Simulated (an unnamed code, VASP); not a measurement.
Sr2Be2Te3: VASP beside the unnamed code

INCAR

```
SYSTEM = Sr2Be2Te3
PREC = Accurate ; ENCUT = 600
EDIFF = 1E-6 ; ISMEAR = 0
SIGMA = 0.2 ; LREAL = .FALSE.
LASPH = .TRUE. ; NELM = 80
ALGO = Normal ; ISIF = 3
LWAVE = .FALSE. ; LCHARG = .FALSE.
GGA = PE ; IBRION = 2
NSW = 36 ; EDIFFG = -0.08
```

Contents of KPOINTS:

```
regular mesh
0
G
  3 3 3
  0 0 0
```

Contents of POSCAR:

```
Sr2Be2Te3
1.0
    3.0331271300      1.7511767700      4.8024220500
   -3.0331271300      1.7511767700      4.8024220500
    0.0000000000     -3.5023535300      4.8024220500
Sr Be Te
2 2 3
Direct
    0.0000000000      0.0000000000      0.0000000000
    0.5000000000      0.5000000000      0.5000000000
    0.2207063300      0.2207063300      0.2207063300
    0.7792936700      0.7792936700      0.7792936700
    0.5000000000      0.5000000000      0.0000000000
    0.0000000000      0.5000000000      0.5000000000
    0.5000000000      0.0000000000      0.5000000000
```

Input for the unnamed code:

```yaml
crystal:
  lattice:
    - [3.03312713, 1.75117677, 4.80242205]
    - [-3.03312713, 1.75117677, 4.80242205]
    - [0.0, -3.50235353, 4.80242205]
  atoms:
    - { symbol: Sr, position: [0.0, 0.0, 0.0] }
    - { symbol: Sr, position: [0.5, 0.5, 0.5] }
    - { symbol: Be, position: [0.22070633, 0.22070633, 0.22070633] }
    - { symbol: Be, position: [0.77929367, 0.77929367, 0.77929367] }
    - { symbol: Te, position: [0.5, 0.5, 0.0] }
    - { symbol: Te, position: [0.0, 0.5, 0.5] }
    - { symbol: Te, position: [0.5, 0.0, 0.5] }
basis:
  ecutwfc: 420
kpoints:
  mp_grid: { grid: [3, 3, 3] }
hamiltonian:
  xc: pbe
scf:
  occupations: { method: gaussian, width: 0.2 }
  lower_state_search: "off"
output:
  forces: true
  stress: true
  eigenvalues: true
relax:
  adjacent_minimum: "off"
  f_tol: 0.08
  max_steps: 16
  cell: { stress_tol: 0.8 }
```

Change from the starting cell: species swapped into the Ni3Sn2S2 type (R-3m, No. 166).

Alike in both runs: task relaxation of cell and atoms; functional PBE; k mesh 3 × 3 × 3; occupations gaussian, width 0.2 eV; no spin polarisation.

```csv
,VASP,unnamed code
version,VASP 6.6.1,unnamed code
potentials or method,"VASP PAW PBE potentials, release 64 (Sr_sv, Be, Te)","scalar-relativistic, plane waves, PAW"
plane-wave cutoff (eV),600,420
valence electrons in the cell,42,72
```

```tsv
	VASP	unnamed code	unnamed code less VASP
gap on the k mesh at the Fermi level, each at its own relaxed structure (eV)	none	none	-
relaxed volume (Å³/atom)	35.02	35.01	-0.010
relaxed length of the cell vector where the two differ most in proportion (Å)	6.442	6.441	-0.0009
```

A gap of «none» marks a metal or a gap that the smearing closes. VASP's potentials hold 42 valence electrons a cell and the unnamed code's 72, so a difference there can come from the potentials and not from the codes.

The k mesh is coarse, so the values compare programs but aren't converged. Spin-orbit coupling is off throughout. Noted on VASP's run: the volume moved by over 15 %.

Cost of the runs:

|  | VASP | unnamed code |
| --- | --- | --- |
| wall time | not given | 155 s |
| run on | 1 core | 1 thread |
| processor | Intel Xeon Platinum 8259CL (Skylake/Cascade Lake) | Intel Xeon at 2.5 GHz (Skylake/Cascade Lake) |
| launch command | `mpirun -np 1 vasp_std > vasp.out` | `dft run input.yaml --threads 1 --pin off --max-ram 2560MiB --backend cpu --events-out ev --progress --plain --runs-dir out` |

Each time is that of a single run on a host shared with other jobs, which can slow it. The unnamed code's time covers its whole relaxation, of 14 steps. The unnamed code was a development build. These times show the scale of the cost.
